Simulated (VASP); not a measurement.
# Pt in VASP: single point with PBE

Aim: the single point of Pt with PBE.

All numbers are computed with VASP 6.6.1; they aren't measurements. Logs are shortened: lines on timing, memory, paths and dates and some standing lists are left out, and cuts for length are marked.

## Step 1: The cell of the first run

The cell holds a slab with vacuum, 8 atoms: a = 4.063 Å, b = 4.063 Å, c = 30.577 Å, α = 90.00°, β = 90.00°, γ = 90.00°.

## Step 2: Single point, PBE

INCAR

```
PREC = Accurate
ENCUT = 520
EDIFF = 1E-6
ISMEAR = 0
SIGMA = 0.1
LREAL = F
LASPH = T
NELM = 60
ALGO = Normal
ISIF = 2
LWAVE = F
LCHARG = F
LDIPOL = T
IDIPOL = 3
DIPOL = 0.5 0.5 0.657
GGA = PE
NBANDS = 50
```

KPOINTS

```
regular mesh
0
Gamma
  9 9 1
```

POSCAR

```
Pt
1.0
    4.0626003623      0.0000000000      0.0000000000
    0.0000000000      4.0626003623      0.0000000000
    0.0000000000      0.0000000000     30.5765858717
Pt
8
Direct
    0.0000000000      0.0000000000      0.5645733490
    0.5000000000      0.5000000000      0.5634657127
    0.5000000000      0.0000000000      0.6260798732
    0.0000000000      0.5000000000      0.6264637396
    0.0000000000      0.0000000000      0.6876488353
    0.5000000000      0.5000000000      0.6888548444
    0.5000000000      0.0000000000      0.7487348366
    0.0000000000      0.5000000000      0.7486954639
```

Potentials or basis: VASP PAW PBE potentials, release 64 (Pt).

On the command line:

```sh
cat potpaw_PBE.64/Pt/POTCAR > POTCAR
mpirun -np 1 vasp_std > vasp.out
```

OUTCAR:

```text
PREC = Accurate
   ENCUT = 520
   EDIFF = 1E-6
   ISMEAR = 0
   LREAL = F
   LASPH = T
   NELM = 60
   ISIF = 2
   GGA = PE

 ion  position               nearest neighbor table
   1  0.000  0.000  0.565-   3 2.77   3 2.77   4 2.78   4 2.78   2 2.87   2 2.87   2 2.87   2 2.87

   2  0.500  0.500  0.563-   3 2.79   3 2.79   4 2.80   4 2.80   1 2.87   1 2.87   1 2.87   1 2.87

   3  0.500  0.000  0.626-   1 2.77   1 2.77   5 2.77   5 2.77   2 2.79   2 2.79   6 2.79   6 2.79
                             4 2.87   4 2.87   4 2.87   4 2.87
   4  0.000  0.500  0.626-   5 2.76   5 2.76   1 2.78   1 2.78   6 2.79   6 2.79   2 2.80   2 2.80
                             3 2.87   3 2.87   3 2.87   3 2.87
   5  0.000  0.000  0.688-   8 2.76   8 2.76   7 2.76   7 2.76   4 2.76   4 2.76   3 2.77   3 2.77
                             6 2.87   6 2.87   6 2.87   6 2.87
   6  0.500  0.500  0.689-   8 2.73   8 2.73   7 2.73   7 2.73   4 2.79   4 2.79   3 2.79   3 2.79
                             5 2.87   5 2.87   5 2.87   5 2.87
   7  0.500  0.000  0.749-   6 2.73   6 2.73   5 2.76   5 2.76   8 2.87   8 2.87   8 2.87   8 2.87

   8  0.000  0.500  0.749-   6 2.73   6 2.73   5 2.76   5 2.76   7 2.87   7 2.87   7 2.87   7 2.87

  LATTYP: Found a simple tetragonal cell.
 ALAT       =     4.0626003623
 C/A-ratio  =     7.5263582792

  Lattice vectors:

 A1 = (   4.0626003623,   0.0000000000,   0.0000000000)
 A2 = (   0.0000000000,   4.0626003623,   0.0000000000)
 A3 = (   0.0000000000,   0.0000000000,  30.5765858717)

Analysis of symmetry for initial positions (statically):
=====================================================================
 Subroutine PRICEL returns:
 Original cell was already a primitive cell.

 Routine SETGRP: Setting up the symmetry group for a
 simple tetragonal supercell.

 Subroutine GETGRP returns: Found  4 space group operations
 (whereof  4 operations were pure point group operations)
 out of a pool of 16 trial point group operations.

The static configuration has the point symmetry C_2v.

Analysis of symmetry for dynamics (positions and initial velocities):
=====================================================================
 Subroutine PRICEL returns:
 Original cell was already a primitive cell.

 Routine SETGRP: Setting up the symmetry group for a
 simple tetragonal supercell.

 Subroutine GETGRP returns: Found  4 space group operations
 (whereof  4 operations were pure point group operations)
 out of a pool of 16 trial point group operations.

The dynamic configuration has the point symmetry C_2v.

 Subroutine INISYM returns: Found  4 space group operations
 (whereof  4 operations are pure point group operations),
 and found     1 'primitive' translations

----------------------------------------------------------------------------------------

                                     Primitive cell

  volume of cell :     504.6580

  direct lattice vectors                    reciprocal lattice vectors
     4.062600362  0.000000000  0.000000000     0.246147765  0.000000000  0.000000000
     0.000000000  4.062600362  0.000000000     0.000000000  0.246147765  0.000000000
     0.000000000  0.000000000 30.576585872     0.000000000  0.000000000  0.032704763

  length of vectors
     4.062600362  4.062600362 30.576585872     0.246147765  0.246147765  0.032704763

  position of ions in fractional coordinates (direct lattice)
     0.000000000  0.000000000  0.564573349
     0.500000000  0.500000000  0.563465713
     0.500000000  0.000000000  0.626079873
     0.000000000  0.500000000  0.626463740
     0.000000000  0.000000000  0.687648835
     0.500000000  0.500000000  0.688854844
     0.500000000  0.000000000  0.748734837
     0.000000000  0.500000000  0.748695464

  ion indices of the primitive-cell ions
   primitive index   ion index
                 1           1
                 2           2
                 3           3
                 4           4
                 5           5
                 6           6
                 7           7
                 8           8

----------------------------------------------------------------------------------------

 KPOINTS: regular mesh

Automatic generation of k-mesh.
 Grid dimensions read from file:
 generate k-points for:    9    9    1

 Generating k-lattice:

  Cartesian coordinates                     Fractional coordinates (reciprocal lattice)
     0.027349752  0.000000000  0.000000000     0.111111111  0.000000000  0.000000000
     0.000000000  0.027349752  0.000000000     0.000000000  0.111111111  0.000000000
     0.000000000  0.000000000  0.032704763     0.000000000  0.000000000  1.000000000

  Length of vectors
     0.027349752  0.027349752  0.032704763

  Shift w.r.t. Gamma in fractional coordinates (k-lattice)
     0.000000000  0.000000000  0.000000000

 Subroutine IBZKPT returns following result:
 ===========================================

 Found     25 irreducible k-points:

 Following reciprocal coordinates:
            Coordinates               Weight
  0.000000  0.000000  0.000000      1.000000
  0.111111  0.000000  0.000000      2.000000
  0.000000  0.111111  0.000000      2.000000
  0.222222  0.000000  0.000000      2.000000
  0.000000  0.222222  0.000000      2.000000
  0.333333  0.000000  0.000000      2.000000
[... 16 lines left out ...]
  0.444444  0.333333  0.000000      4.000000
 -0.333333  0.444444  0.000000      4.000000
   k-points           NKPTS =     25   k-points in BZ     NKDIM =     25   number of bands    NBANDS=     50
   number of dos      NEDOS =    301   number of ions     NIONS =      8
   total plane-waves  NPLWV = 216000
   dimension x,y,z NGX =    30 NGY =   30 NGZ =  240
   dimension x,y,z NGXF=    60 NGYF=   60 NGZF=  480
   ions per type =               8
   NGX,Y,Z   is equivalent  to a cutoff of  12.28, 12.28, 13.05 a.u.
   NGXF,Y,Z  is equivalent  to a cutoff of  24.55, 24.55, 26.10 a.u.
 SYSTEM =  unknown system
   PREC   = accura    normal or accurate (medium, high low for compatibility)
   ISTART =      0    job   : 0-new  1-cont  2-samecut
   ICHARG =      2    charge: 1-file 2-atom 10-const
   ISPIN  =      1    spin polarized calculation?
   LNONCOLLINEAR =      F non collinear calculations
   LSORBIT =      F    spin-orbit coupling
   LASPH  =      T    aspherical Exc in radial PAW
   ENCUT  =  520.0 eV  38.22 Ry    6.18 a.u.   7.55  7.55 56.85*2*pi/ulx,y,z
   NELM   =     60;   NELMIN=  2; NELMDL= -5     # of ELM steps
   EDIFF  = 0.1E-05   stopping-criterion for ELM
   LREAL  =      F    real-space projection
   EDIFFG = 0.1E-04   stopping-criterion for IOM
   NSW    =      0    number of steps for IOM
   IBRION =     -1    ionic relax: 0-MD 1-quasi-New 2-CG
   NFREE  =      0    steps in history (QN), initial steepest desc. (CG)
   ISIF   =      2    stress and relaxation
   ISYM   =      2    0-nonsym 1-usesym 2-fastsym
   POTIM  = 0.5000    time-step for ionic-motion
   TEBEG  =    0.0;   TEEND  =   0.0 temperature during run
   PSTRESS=    0.0 pullay stress
   NELECT =      80.0000    total number of electrons
   NUPDOWN=      -1.0000    fix difference up-down
   EMIN   =  10.00;   EMAX   =-10.00  energy-range for DOS
   EFERMI =   0.00;   METHOD = LEGACY
   ISMEAR =     0;   SIGMA  =   0.10  broadening in eV -4-tet -1-fermi 0-gaus
   EFERMI_NEDOS =   21; number of points for ismear=-14 and -15
   IALGO  =     38    algorithm
   IMIX   =      4    mixing-type and parameters
     AMIX     =   0.40;   BMIX     =  1.00
     AMIX_MAG =   1.60;   BMIX_MAG =  1.00
  volume/ion in A,a.u.               =      63.08       425.70
  Fermi-wavevector in a.u.,A,eV,Ry     =   0.886011  1.674318 10.680783  0.785015
  Thomas-Fermi vector in A             =   2.007120
   LORBIT       =      0    0 simple, 1 ext, 2 COOP (PROOUT), +10 PAW based schemes
   GGA     = PE    functional components
   LHFCALC =     F    Hartree Fock is set to
   AEXX    =    0.0000 exact exchange contribution
   IVDW    =     0    specifies the selected vdW correction
   LEPSILON=     F    determine dielectric tensor
   LRPA    =     F    only Hartree local field effects (RPA)
 non-spin polarized calculation
 Gauss-broadening in eV      SIGMA  =   0.10
  energy-cutoff  :      520.00
  volume of cell :      504.66
 maximum number of plane-waves:     13653
 NGX is ok and might be reduce to    30

 dipolmoment           0.000000      0.000000      0.132114 electrons x Angstroem

 number of electron      79.9999981 magnetization

 dipolmoment           0.000000      0.000000     -0.000856 electrons x Angstroem

 Free energy of the ion-electron system (eV)
  ---------------------------------------------------
  ext. energy  EPLUGINS =         0.00000000
  ---------------------------------------------------
  free energy    TOTEN  =       -44.89460298 eV

  energy without entropy =      -44.81259485  energy(sigma->0) =      -44.85359891

 E-fermi :  -1.6242     XC(G=0):  -3.9445

 val. band max:       -1.6347239552   @ k =   0.1111   0.0000   0.0000
 cond. band min:      -1.6220690062   @ k =   0.4444   0.4444   0.0000
 fundamental gap:      0.0126549490
 Fermi energy:        -1.6241880433

 k-point     1 :       0.0000    0.0000    0.0000
  band No.  band energies     occupation
      1     -10.6712      2.00000
      2      -8.8084      2.00000
      3      -7.8078      2.00000
      4      -7.7582      2.00000
      5      -7.7079      2.00000
      6      -7.5322      2.00000
[... 42 lines left out ...]
     49       3.8779      0.00000
     50       4.3126      0.00000

 k-point     2 :       0.1111    0.0000    0.0000
  band No.  band energies     occupation
      1     -10.5269      2.00000
      2      -8.6905      2.00000
      3      -7.7354      2.00000
      4      -7.6747      2.00000
      5      -7.6027      2.00000
      6      -7.4482      2.00000
[... 1158 lines left out ...]
 k-point    24 :      -0.3333    0.4444    0.0000
  band No.  band energies     occupation
      1      -8.2843      2.00000
      2      -7.9726      2.00000
      3      -7.9259      2.00000
      4      -7.8203      2.00000
      5      -7.0324      2.00000
      6      -6.8266      2.00000
[... 42 lines left out ...]
     49       2.4959      0.00000
     50       2.6895      0.00000

 [... further k-points ...]

------------------------ aborting loop because EDIFF is reached ----------------------------------------

 vacuum level on the upper side and lower side of the slab       (xc-potential included)        -0.010        -0.001

  FORCE on cell =-STRESS in cart. coord.  units (eV):
  Direction    XX          YY          ZZ          XY          YZ          ZX
  --------------------------------------------------------------------------------------
  -------------------------------------------------------------------------------------
  Total       -9.4854196     -9.4861941     -2.0478555      0.0000000      0.0000000      0.0000000
  in kB      -30.1141032    -30.1165619     -6.5014870      0.0000000      0.0000000      0.0000000
  external PRESSURE =     -22.2440507 kB  Pullay stress =       0.0000000 kB

 VOLUME and BASIS-vectors are now :
 -----------------------------------------------------------------------------
  energy-cutoff  :      520.00
  volume of cell :      504.66
      direct lattice vectors                 reciprocal lattice vectors
     4.062600362  0.000000000  0.000000000     0.246147765  0.000000000  0.000000000
     0.000000000  4.062600362  0.000000000     0.000000000  0.246147765  0.000000000
     0.000000000  0.000000000 30.576585872     0.000000000  0.000000000  0.032704763

 POSITION                                       TOTAL-FORCE (eV/Angst)
 -----------------------------------------------------------------------------------
      0.00000      0.00000     17.26273         0.000000      0.000000      0.247452
      2.03130      2.03130     17.22886         0.000000      0.000000      0.466215
      2.03130      0.00000     19.14339         0.000000      0.000000     -0.160473
      0.00000      2.03130     19.15512         0.000000      0.000000     -0.279338
      0.00000      0.00000     21.02595         0.000000      0.000000      0.081804
      2.03130      2.03130     21.06283         0.000000      0.000000     -0.328764
      2.03130      0.00000     22.89376         0.000000      0.000000     -0.016849
      0.00000      2.03130     22.89255         0.000000      0.000000     -0.010049
 -----------------------------------------------------------------------------------
    total drift:                                0.000000      0.000000      0.000396

  FREE ENERGIE OF THE ION-ELECTRON SYSTEM (eV)
  ---------------------------------------------------
  free  energy   TOTEN  =       -44.8946029761 eV

  energy  without entropy=      -44.8125948500  energy(sigma->0) =      -44.85359891

 vacuum level on the upper side and lower side of the slab         3.979         3.988
```

Wall time 18 min (1 thread of Intel Xeon Platinum 8488C (Sapphire Rapids), shared host); peak memory 0.76 GiB.

What came out:

- Free energy: -44.8946 eV
- Largest force: 0.466 eV/Å
- Band gap on the k mesh: zero (bands 40 and 41 overlap by 0.45 eV)

Forces on the atoms (eV/Å):
```
Pt   0.000  0.000  0.247
Pt   0.000  0.000  0.466
Pt   0.000  0.000 -0.160
Pt   0.000  0.000 -0.279
Pt   0.000  0.000  0.082
Pt   0.000  0.000 -0.329
Pt   0.000  0.000 -0.017
Pt   0.000  0.000 -0.010
```

Levels at points of the mesh, in eV from the Fermi level:
```
           k point  band 37  band 38  band 39  band 40  band 41  band 42  band 43  band 44
(0.00, 0.00, 0.00)     0.06     0.10     0.15     0.21     0.21     0.61     0.70     0.70
```

Caveat: spin-orbit coupling is left out, which moves the levels of the heavy elements.
